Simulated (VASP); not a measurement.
Write the native input for VASP 6.6.1 that does the following.

| Item | Value |
| --- | --- |
| Task | single point |
| Functional | PBE |
| Potentials or basis | VASP PAW PBE potentials, release 64 (Ti_sv, Cd, C, N) |
| Cutoff | 520 eV |
| k mesh | 4 × 4 × 4 |
| Occupations | gaussian, width 0.1 eV |
| Spin | collinear spin |
| Starting moments | [1.0, 0.0, 0.0, 0.0, 0.0, 0.0, 0.0, 0.0, 0.0, 0.0] μB |
| Dipole correction | no |
| Further INCAR settings | ALGO = Normal; EDIFF = 1e-06; NBANDS = 45 |

The structure of TiCdC4N4 lies in POSCAR:

```
TiCdC4N4
1.0
    6.3440394126      0.0000000000      0.0000000000
    0.0000000000      6.3440394126      0.0000000000
    0.0000000000      0.0000000000      6.3440394126
Ti Cd C N
1 1 4 4
Direct
    0.0000000000      0.0000000000      0.0000000000
    0.5000000000      0.5000000000      0.5000000000
    0.1951519700      0.1951519700      0.1951519700
    0.1951519700      0.8048480300      0.8048480300
    0.8048480300      0.1951519700      0.8048480300
    0.8048480300      0.8048480300      0.1951519700
    0.3016392965      0.3016392965      0.3016392965
    0.3016392965      0.6983607035      0.6983607035
    0.6983607035      0.3016392965      0.6983607035
    0.6983607035      0.6983607035      0.3016392965
```

The input as run:

INCAR

```
ALGO     = Normal         # electronic algorithm
EDIFF    = 1E-6           # SCF threshold, eV
ENCUT    = 520            # plane-wave cutoff, eV
GGA      = PE             # functional
ISIF     = 2              # what is computed and relaxed
ISMEAR   = 0              # smearing method
ISPIN    = 2              # spin polarisation
LASPH    = T              # aspherical terms in the spheres
LCHARG   = F              # write CHGCAR
LMAXMIX  = 4              # l up to which the mixer works
LORBIT   = 11             # projections on sites
LREAL    = F              # projectors in reciprocal space
LWAVE    = F              # write WAVECAR
MAGMOM   = 1 0 0 0 0 0 0 0 0 0 # initial moments
NBANDS   = 45             # bands
NELM     = 150            # most SCF steps
PREC     = Accurate       # precision mode
SIGMA    = 0.1            # smearing width, eV
```

KPOINTS

```
k-points
0
Gamma
  4 4 4
```

Potentials or basis: VASP PAW PBE potentials, release 64 (Ti_sv, Cd, C, N).

Launch:

```console
$ cat potpaw_PBE.64/Ti_sv/POTCAR potpaw_PBE.64/Cd/POTCAR potpaw_PBE.64/C/POTCAR potpaw_PBE.64/N/POTCAR > POTCAR
$ mpirun -np 1 vasp_std > vasp.out
```

Results of the run:

| Quantity | Value |
| --- | --- |
| Pressure | 0.7 GPa |
| Largest force | 0.359 eV/Å |
| Band gap on the k mesh | 0.90 eV (least direct gap 0.93 eV) |
| Net moment | 2.00 μB per cell |
| Site moments | Ti +1.32; Cd +0.00; C -0.01; N +0.06 μB |
| Valence electrons inside the program's atomic spheres | Ti 10.26; Cd 10.26; C 2.59; N 3.88 |

It took 3.9 min on 1 thread of Intel(R) Xeon(R) Platinum 8488C (Sapphire Rapids) (shared host), peak memory 0.5 GiB.
